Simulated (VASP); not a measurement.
Set up this calculation in VASP 6.6.1, as the native input.

```yaml
Task: single point
Functional: PBE
Potentials_or_basis: VASP PAW PBE potentials, release 64 (V_sv, Mn_pv)
Cutoff: 500 eV
k_mesh: 5 × 5 × 5
Occupations: fermi-dirac, width 0.1 eV
Spin: no spin polarisation
Dipole_correction: no
Further_INCAR_settings: ALGO = Normal; EDIFF = 1e-06; NBANDS = 48
```

The structure of Mn2V lies in POSCAR:

```
Mn2V
1.0
    0.0000000000      3.3174920000      3.3174920000
    3.3174920000      0.0000000000      3.3174920000
    3.3174920000      3.3174920000      0.0000000000
V Mn
2 4
Direct
    0.0000000000      0.0000000000      0.0000000000
    0.2500000000      0.2500000000      0.2500000000
    0.6250000000      0.6250000000      0.6250000000
    0.1250000000      0.6250000000      0.6250000000
    0.6250000000      0.6250000000      0.1250000000
    0.6250000000      0.1250000000      0.6250000000
```

One way to write it, as run:

INCAR

```
PREC = Accurate
ENCUT = 500
EDIFF = 1E-6
ISMEAR = -1
SIGMA = 0.1
LREAL = False
LASPH = True
NELM = 120
ALGO = Normal
ISIF = 2
LWAVE = False
LCHARG = False
GGA = PE
NBANDS = 48
GGA_COMPAT = False
```

KPOINTS

```
regular mesh
0
Gamma
  5 5 5
```

Potentials or basis: VASP PAW PBE potentials, release 64 (V_sv, Mn_pv).

Launch:

```console
$ cat potpaw_PBE.64/V_sv/POTCAR potpaw_PBE.64/Mn_pv/POTCAR > POTCAR
$ mpirun -np 1 vasp_std > vasp.out
```

Results of the run:

```json
{
 "Pressure": "-6.6 GPa",
 "Band gap on the k mesh": "zero (bands 39 and 40 overlap by 0.29 eV)"
}
```

Caveat: the cell stands under tension; the run has no spin polarisation.

Wall time 48 s on 1 thread of Intel Xeon 8481C (shared host), peak memory 0.21 GiB.
